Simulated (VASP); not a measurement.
# Ni (I4_1/amd) in VASP: a series of runs, part 2 of 2

VASP 6.6.1.

### Step 3. Single point, PBE, collinear spin, ferromagnetic start

This run uses another cell than the first one, of 7.82 Å³/atom.

INCAR reads:

```
ALGO     = Normal         # electronic algorithm
EDIFF    = 1E-6           # SCF threshold, eV
ENCUT    = 520            # plane-wave cutoff, eV
GGA      = PE             # functional
ISIF     = 2              # what is computed and relaxed
ISMEAR   = -1             # smearing method
ISPIN    = 2              # spin polarisation
LASPH    = True           # aspherical terms in the spheres
LCHARG   = False          # write CHGCAR
LMAXMIX  = 4              # l up to which the mixer works
LORBIT   = 11             # projections on sites
LREAL    = False          # projectors in reciprocal space
LWAVE    = False          # write WAVECAR
MAGMOM   = 1 1            # initial moments
NBANDS   = 21             # bands
NELM     = 150            # most SCF steps
PREC     = Accurate       # precision mode
SIGMA    = 0.1            # smearing width, eV
```

KPOINTS reads:

```
k-points
0
Gamma
  20 20 20
```

POSCAR reads:

```
Ni
1.0
   -1.9326067424      1.9326067424      1.0464114148
    1.9326067424     -1.9326067424      1.0464114148
    1.9326067424      1.9326067424     -1.0464114148
Ni
2
Direct
   -0.3750000000     -0.1250000000     -0.2500000000
    0.3750000000      0.1250000000      0.2500000000
```

Potentials or basis: VASP PAW PBE potentials, release 64 (Ni).

Started as:

```bash
$ cat potpaw_PBE.64/Ni/POTCAR > POTCAR
$ mpirun -np 1 vasp_std > vasp.out
```

OUTCAR:

```text
EDIFF = 1E-6
   ENCUT = 520
   GGA = PE
   ISIF = 2
   ISMEAR = -1
   ISPIN = 2
   LASPH = True
   LORBIT = 11
   LREAL = False
   NELM = 150
   PREC = Accurate

 ion  position               nearest neighbor table
   1  0.625  0.875  0.750-   2 2.00   2 2.00   2 2.00   2 2.00   2 2.49   2 2.49   2 2.49   2 2.49

   2  0.375  0.125  0.250-   1 2.00   1 2.00   1 2.00   1 2.00   1 2.49   1 2.49   1 2.49   1 2.49

  LATTYP: Found a body centered tetragonal cell.
 ALAT       =     3.8652134848
 C/A-ratio  =     0.5414507731

  Lattice vectors:

 A1 = (  -1.9326067424,   1.9326067424,   1.0464114148)
 A2 = (   1.9326067424,  -1.9326067424,   1.0464114148)
 A3 = (   1.9326067424,   1.9326067424,  -1.0464114148)

Analysis of symmetry for initial positions (statically):
=====================================================================
 Subroutine PRICEL returns:
 Original cell was already a primitive cell.

 Routine SETGRP: Setting up the symmetry group for a
 body centered tetragonal supercell.

 Subroutine GETGRP returns: Found 16 space group operations
 (whereof  4 operations were pure point group operations)
 out of a pool of 16 trial point group operations.

The static configuration has the point symmetry C_2h.
 The point group associated with its full space group is D_4h.

Analysis of symmetry for dynamics (positions and initial velocities):
=====================================================================
 Subroutine PRICEL returns:
 Original cell was already a primitive cell.

 Routine SETGRP: Setting up the symmetry group for a
 body centered tetragonal supercell.

 Subroutine GETGRP returns: Found 16 space group operations
 (whereof  4 operations were pure point group operations)
 out of a pool of 16 trial point group operations.

The dynamic configuration has the point symmetry C_2h.
 The point group associated with its full space group is D_4h.

Analysis of structural, dynamic, and magnetic symmetry:
=====================================================================
 Subroutine PRICEL returns:
 Original cell was already a primitive cell.

 Routine SETGRP: Setting up the symmetry group for a
 body centered tetragonal supercell.

 Subroutine GETGRP returns: Found 16 space group operations
 (whereof  4 operations were pure point group operations)
 out of a pool of 16 trial point group operations.

The overall configuration has the point symmetry C_2h.
 The point group associated with its full space group is D_4h.

 Subroutine INISYM returns: Found 16 space group operations
 (whereof  4 operations are pure point group operations),
 and found     1 'primitive' translations

----------------------------------------------------------------------------------------

                                     Primitive cell

  volume of cell :      15.6333

  direct lattice vectors                    reciprocal lattice vectors
    -1.932606742  1.932606742  1.046411415     0.000000000  0.258717922  0.477823534
     1.932606742 -1.932606742  1.046411415     0.258717922  0.000000000  0.477823534
     1.932606742  1.932606742 -1.046411415     0.258717922  0.258717922  0.000000000

  length of vectors
     2.926587516  2.926587516  2.926587516     0.543369389  0.543369389  0.365882394

  position of ions in fractional coordinates (direct lattice)
     0.625000000  0.875000000  0.750000000
     0.375000000  0.125000000  0.250000000

  ion indices of the primitive-cell ions
[... 66 lines left out ...]
   PREC   = accura    normal or accurate (medium, high low for compatibility)
   ISTART =      0    job   : 0-new  1-cont  2-samecut
   ICHARG =      2    charge: 1-file 2-atom 10-const
   ISPIN  =      2    spin polarized calculation?
   LNONCOLLINEAR =      F non collinear calculations
   LSORBIT =      F    spin-orbit coupling
   LASPH  =      T    aspherical Exc in radial PAW
   ENCUT  =  520.0 eV  38.22 Ry    6.18 a.u.   5.44  5.44  5.44*2*pi/ulx,y,z
   NELM   =    150;   NELMIN=  2; NELMDL= -5     # of ELM steps
   EDIFF  = 0.1E-05   stopping-criterion for ELM
   LREAL  =      F    real-space projection
   EDIFFG = 0.1E-04   stopping-criterion for IOM
   NSW    =      0    number of steps for IOM
   IBRION =     -1    ionic relax: 0-MD 1-quasi-New 2-CG
   NFREE  =      0    steps in history (QN), initial steepest desc. (CG)
   ISIF   =      2    stress and relaxation
   ISYM   =      2    0-nonsym 1-usesym 2-fastsym
   POTIM  = 0.5000    time-step for ionic-motion
   TEBEG  =    0.0;   TEEND  =   0.0 temperature during run
   PSTRESS=    0.0 pullay stress
   NELECT =      20.0000    total number of electrons
   NUPDOWN=      -1.0000    fix difference up-down
   EMIN   =  10.00;   EMAX   =-10.00  energy-range for DOS
   EFERMI =   0.00;   METHOD = LEGACY
   ISMEAR =    -1;   SIGMA  =   0.10  broadening in eV -4-tet -1-fermi 0-gaus
   EFERMI_NEDOS =   21; number of points for ismear=-14 and -15
   IALGO  =     38    algorithm
   IMIX   =      4    mixing-type and parameters
     AMIX     =   0.40;   BMIX     =  1.00
     AMIX_MAG =   1.60;   BMIX_MAG =  1.00
  volume/ion in A,a.u.               =       7.82        52.75
  Fermi-wavevector in a.u.,A,eV,Ry     =   1.777195  3.358411 42.972928  3.158421
  Thomas-Fermi vector in A             =   2.842637
   LORBIT       =     11    0 simple, 1 ext, 2 COOP (PROOUT), +10 PAW based schemes
   GGA     = PE    functional components
   LHFCALC =     F    Hartree Fock is set to
   AEXX    =    0.0000 exact exchange contribution
   IVDW    =     0    specifies the selected vdW correction
   LEPSILON=     F    determine dielectric tensor
   LRPA    =     F    only Hartree local field effects (RPA)
 spin polarized calculation
  energy-cutoff  :      520.00
  volume of cell :       15.63
 maximum number of plane-waves:       436
 NGX is ok and might be reduce to    24

 number of electron      20.0000017 magnetization      -0.0201065

 number of electron      20.0000017 magnetization       0.0004554

 Free energy of the ion-electron system (eV)
  ---------------------------------------------------
  ext. energy  EPLUGINS =         0.00000000
  ---------------------------------------------------
  free energy    TOTEN  =        -6.89428081 eV

  energy without entropy =       -6.81900752  energy(sigma->0) =       -6.85664417

 E-fermi :  15.1529     XC(G=0): -15.2587

 val. band max:       15.1527653136   @ k =  -0.2000  -0.4000   0.0500
 cond. band min:      15.1530002743   @ k =  -0.2000  -0.4000   0.0500
 fundamental gap:      0.0002349607
 Fermi energy:        15.1529071766

 spin component 1

 k-point     1 :       0.0000    0.0000    0.0000
  band No.  band energies     occupation
      1       3.5969      1.00000
      2       7.6919      1.00000
      3       9.5279      1.00000
      4      10.0900      1.00000
      5      10.7008      1.00000
      6      13.7984      1.00000
[... 565 lines left out ...]
     20      46.0047      0.00000
     21      47.9321      0.00000

 [... further k-points ...]

 spin component 2

 k-point     1 :       0.0000    0.0000    0.0000
  band No.  band energies     occupation
      1       3.5969      1.00000
      2       7.6920      1.00000
      3       9.5280      1.00000
      4      10.0902      1.00000
      5      10.7010      1.00000
      6      13.7986      1.00000
[... 565 lines left out ...]
     20      46.0048      0.00000
     21      47.9321      0.00000

 [... further k-points ...]
[... 5 lines left out ...]
  --------------------------------------------------------------------------------------
  -------------------------------------------------------------------------------------
  Total       18.0834288     18.0834288     18.2380847      0.0000000      0.0000000      0.0000000
  in kB     1853.2837749   1853.2837749   1869.1337090      0.0000000      0.0000000      0.0000000
  external PRESSURE =    1858.5670862 kB  Pullay stress =       0.0000000 kB

 VOLUME and BASIS-vectors are now :
 -----------------------------------------------------------------------------
  energy-cutoff  :      520.00
  volume of cell :       15.63
      direct lattice vectors                 reciprocal lattice vectors
    -1.932606742  1.932606742  1.046411415     0.000000000  0.258717922  0.477823534
     1.932606742 -1.932606742  1.046411415     0.258717922  0.000000000  0.477823534
     1.932606742  1.932606742 -1.046411415     0.258717922  0.258717922  0.000000000

 POSITION                                       TOTAL-FORCE (eV/Angst)
 -----------------------------------------------------------------------------------
      1.93261      0.96630      0.78481        -0.000000      0.000000      0.000000
      0.00000      0.96630      0.26160         0.000000     -0.000000     -0.000000
 -----------------------------------------------------------------------------------
    total drift:                               -0.000000      0.000000      0.000000

  FREE ENERGIE OF THE ION-ELECTRON SYSTEM (eV)
  ---------------------------------------------------
  free  energy   TOTEN  =        -6.8942808127 eV

  energy  without entropy=       -6.8190075216  energy(sigma->0) =       -6.85664417

 total charge

# of ion       s       p       d       tot
------------------------------------------
    1        0.713   0.866   8.701  10.280
    2        0.713   0.866   8.701  10.280
--------------------------------------------------
tot          1.426   1.732  17.403  20.560

 magnetization (x)

# of ion       s       p       d       tot
------------------------------------------
    1       -0.000  -0.000   0.000   0.000
    2       -0.000  -0.000   0.000   0.000
--------------------------------------------------
tot         -0.000  -0.000   0.000   0.000
```

It took 5.5 min on 1 thread of Intel Xeon (Emerald Rapids), shared host; peak memory 0.39 GiB.

Results:

```yaml
Free_energy: -6.8943 eV
Pressure: 185.9 GPa
Band_gap_on_the_k_mesh: zero (filled and empty bands overlap)
Net_moment: 0.00 μB per cell
```

Levels at points of the mesh, in eV from the Fermi level:
Spin up:
```csv
k point,band 6,band 7,band 8,band 9,band 10,band 11,band 12,band 13,band 14,band 15
"(0.00, 0.00, 0.00)",-1.35,-1.35,-1.31,-1.31,0.19,1.07,7.93,7.93,15.76,19.92
"(0.50, 0.00, 0.00)",-2.69,-1.97,-1.15,-0.27,-0.21,2.19,7.00,10.76,10.85,15.90
"(0.50, 0.50, 0.00)",-3.70,-1.61,-1.61,-0.66,-0.66,-0.29,-0.29,16.21,16.21,19.29
"(0.50, 0.50, 0.50)",-2.15,-1.86,-1.86,-1.11,-1.11,-1.04,-1.04,7.43,7.43,26.01
```
Spin down:
```
           k point  band 7  band 8  band 9  band 10  band 11  band 12  band 13  band 14
(0.00, 0.00, 0.00)   -1.35   -1.31   -1.31     0.19     1.07     7.93     7.93    15.76
(0.50, 0.00, 0.00)   -1.97   -1.15   -0.27    -0.21     2.19     7.00    10.76    10.85
(0.50, 0.50, 0.00)   -1.61   -1.61   -0.66    -0.66    -0.29    -0.29    16.21    16.21
(0.50, 0.50, 0.50)   -1.86   -1.86   -1.10    -1.10    -1.04    -1.04     7.43     7.43
```

Caveat: the cell stands under pressure; the moments typed at the start vanished in this run.
